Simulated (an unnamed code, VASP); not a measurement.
Two plane-wave programs on Sb

```xyz
1
Lattice="3.1012 0.0000 0.0000 0.0000 3.1012 0.0000 0.0000 0.0000 3.1012" Properties=species:S:1:pos:R:3 pbc="T T T"
Sb    0.0000    0.0000    0.0000
```

Alike in both runs: task single point; functional LDA; k mesh 14 × 14 × 14; occupations gaussian, width 0.1 eV; no spin polarisation.

```csv
,VASP,unnamed code
version,VASP 6.6.1,unnamed code
potentials or method,"VASP PAW LDA potentials, release 64 (Sb), cutoff 500 eV","scalar-relativistic, plane waves, PAW"
valence electrons in the cell,5,15
```

|  | VASP | unnamed code | unnamed code less VASP |
| --- | --- | --- | --- |
| gap on the k mesh at the Fermi level (eV) | none | none | - |
| pressure (GPa) | -3.1 | -3.3 | -0.13 |

LDA's correlation is that of Perdew and Zunger in VASP and of Perdew and Wang (1992) in the unnamed code. A gap of «none» marks a metal or a gap that the smearing closes. VASP's potentials hold 5 valence electrons a cell and the unnamed code's 15, so a difference there can come from the potentials and not from the codes.

Spin-orbit coupling is off throughout.

Time and hardware:

- unnamed code: 0.7 s of wall time on 4 threads of an AMD EPYC 7R43 (Zen 3), started by `dft run input.yaml --threads 4 --pin off --max-ram 10240MiB --backend cpu --events-out ev --progress --plain --runs-dir out`.

Each time is that of a single run on a shared host, so it is rough. A time includes anything else that the run computed. The unnamed code was a development build.
